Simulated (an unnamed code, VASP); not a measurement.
**Two plane-wave programs on C5N**

Contents of INCAR:

```
SYSTEM = C5N
  PREC = Accurate
  ENCUT = 520
  EDIFF = 1E-6
  ISMEAR = 0
  SIGMA = 0.05
  LREAL = .False.
  LASPH = .True.
  NELM = 80
  ALGO = Normal
  ISIF = 2
  LWAVE = .False.
  LCHARG = .True.
  LDIPOL = .True.
  IDIPOL = 3
  DIPOL = 0.5 0.5 0.323
  GGA = PE
  IVDW = 12
  LELF = .True.
  LVHAR = .True.
  LVACPOTAV = .True.
  NBANDS = 37
```

The input KPOINTS:

```
Automatic mesh
0
Gamma
  8 7 1
  0 0 0
```

POSCAR

```
C5N
1.0
    3.6473242087      0.0000000000      0.0000000000
   -1.6658829526      3.9310150920      0.0000000000
    0.0000000000      0.0000000000     23.1309581756
C N
10 2
Direct
    0.5001799340      0.3333933113      0.1729284178
    0.4998200660      0.6666066887      0.1729284178
    0.5001799340      0.8333933113      0.2262110668
    0.4998200660      0.1666066887      0.2262110668
    0.5000212336      0.3353169660      0.2794744906
    0.4999787664      0.6646830340      0.2794744906
    0.5001286265      0.8366480411      0.3329734377
    0.4998713735      0.1633519589      0.3329734377
    0.4997623706      0.3544335280      0.3817809063
    0.5002376294      0.6455664720      0.3817809063
    0.9997623706      0.3544335280      0.5201236405
    0.9997623706      0.3544335280      0.5676789554
```

Input for the unnamed code:

```yaml
crystal:
  lattice:
    - [3.6473242087, 0.0, 0.0]
    - [-1.6658829526, 3.931015092, 0.0]
    - [0.0, 0.0, 23.1309581756]
  atoms:
    - { symbol: C, position: [0.500179934, 0.3333933113, 0.1729284178] }
    - { symbol: C, position: [0.499820066, 0.6666066887, 0.1729284178] }
    - { symbol: C, position: [0.500179934, 0.8333933113, 0.2262110668] }
    - { symbol: C, position: [0.499820066, 0.1666066887, 0.2262110668] }
    - { symbol: C, position: [0.5000212336, 0.335316966, 0.2794744906] }
    - { symbol: C, position: [0.4999787664, 0.664683034, 0.2794744906] }
    - { symbol: C, position: [0.5001286265, 0.8366480411, 0.3329734377] }
    - { symbol: C, position: [0.4998713735, 0.1633519589, 0.3329734377] }
    - { symbol: C, position: [0.4997623706, 0.354433528, 0.3817809063] }
    - { symbol: C, position: [0.5002376294, 0.645566472, 0.3817809063] }
    - { symbol: "N", position: [0.9997623706, 0.354433528, 0.5201236405] }
    - { symbol: "N", position: [0.9997623706, 0.354433528, 0.5676789554] }
basis:
  ecutwfc: 420
kpoints:
  mp_grid: { grid: [8, 7, 1] }
hamiltonian:
  xc: pbe
  pseudopotentials: { kind: paw, paw: { folder: soft_1 } }
  dispersion: d3bj
scf:
  occupations: { method: gaussian, width: 0.05 }
output:
  forces: true
  eigenvalues: true
efield:
  axis: 3
  dipole_correction: true
  ramp_width: 0.04
```

Alike in both runs: task single point; functional PBE; dispersion D3(BJ); k mesh 8 × 7 × 1; occupations gaussian, width 0.05 eV; no spin polarisation.

|  | VASP | unnamed code |
| --- | --- | --- |
| version | VASP 6.6.1 | unnamed code |
| potentials or method | VASP PAW PBE potentials, release 64 (C, N) | scalar-relativistic, plane waves, PAW |
| plane-wave cutoff (eV) | 520 | 420 |
| valence electrons in the cell | 50 | 50 |

|  | VASP | unnamed code | unnamed code less VASP |
| --- | --- | --- | --- |
| gap on the k mesh at the Fermi level (eV) | none | none | - |
| rms of the force components (eV/Å) | 1.700 | 1.632 | -0.0678 |
| work function, face that differs most (eV) | 6.54 | 6.55 | +0.005 |

Atom by atom the forces differ by 0.424 eV/Å (rms over components). A gap of «none» marks a metal or a gap that the smearing closes.

Noted on VASP's run: the standard files for N, O and F lose accuracy on very short bonds.

Run times:

|  | unnamed code | VASP |
| --- | --- | --- |
| wall time | 23 s | not given |
| run on | 1 thread | 1 core |
| processor | Intel Xeon Platinum 8488C (Sapphire Rapids) | Intel Xeon 6975P-C (Granite Rapids) |
| launch command | `dft run input.yaml --threads 1 --pin off --max-ram 3072MiB --backend cpu --events-out ev --progress --plain --runs-dir out` | `mpirun -np 1 vasp_std > vasp.out` |

Each time is that of a single run on a host shared with other jobs, which can slow it. A run may also have computed things that aren't shown. The unnamed code was a development build. These times show the scale of the cost.
